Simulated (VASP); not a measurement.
**SbAu2: single point with PBE**

Crystal: SbAu2.

```xyz
6
Lattice="5.9852 0.0000 0.0000 0.0000 5.9852 0.0000 0.0000 0.0000 5.9852" Properties=species:S:1:pos:R:3 pbc="T T T"
Sb    0.0000    0.0000    0.0000
Sb    2.9926    2.9926    2.9926
Au    1.4963    1.4963    1.4963
Au    1.4963    4.4889    4.4889
Au    4.4889    4.4889    1.4963
Au    4.4889    1.4963    4.4889
```

* Program: VASP 6.6.1
* Task: single point
* Functional: PBE
* Potentials or basis: VASP PAW PBE potentials, release 64 (Sb, Au)
* Cutoff: 520 eV
* k mesh: 4 × 4 × 4
* Occupations: gaussian, width 0.1 eV
* Spin: no spin polarisation
* Dipole correction: no
* Further INCAR settings: ALGO = Normal; EDIFF = 1e-06; NBANDS = 36

```
Pressure               : 0.1 GPa
Band gap on the k mesh : zero (bands 27 and 28 overlap by 1.51 eV)
```

Levels at points of the mesh, in eV from the Fermi level:
| k point | band 24 | band 25 | band 26 | band 27 | band 28 | band 29 | band 30 | band 31 |
| --- | --- | --- | --- | --- | --- | --- | --- | --- |
| (0.00, 0.00, 0.00) | -0.68 | -0.68 | -0.48 | -0.48 | -0.48 | 2.33 | 2.47 | 2.47 |
| (0.50, 0.00, 0.00) | -1.72 | -0.82 | -0.82 | 0.25 | 0.25 | 3.91 | 3.91 | 4.55 |
| (0.50, 0.50, 0.00) | -1.69 | -0.65 | -0.65 | 0.37 | 0.37 | 2.76 | 2.76 | 3.34 |
| (0.50, 0.50, 0.50) | -1.25 | -1.25 | -1.14 | -1.14 | -1.14 | 4.17 | 4.29 | 4.29 |

Wall time 38 s on 1 thread of AMD EPYC 9R45 (Zen 5) (shared host), peak memory 0.31 GiB.

Caveat: spin-orbit coupling is left out, which moves the levels of the heavy elements.
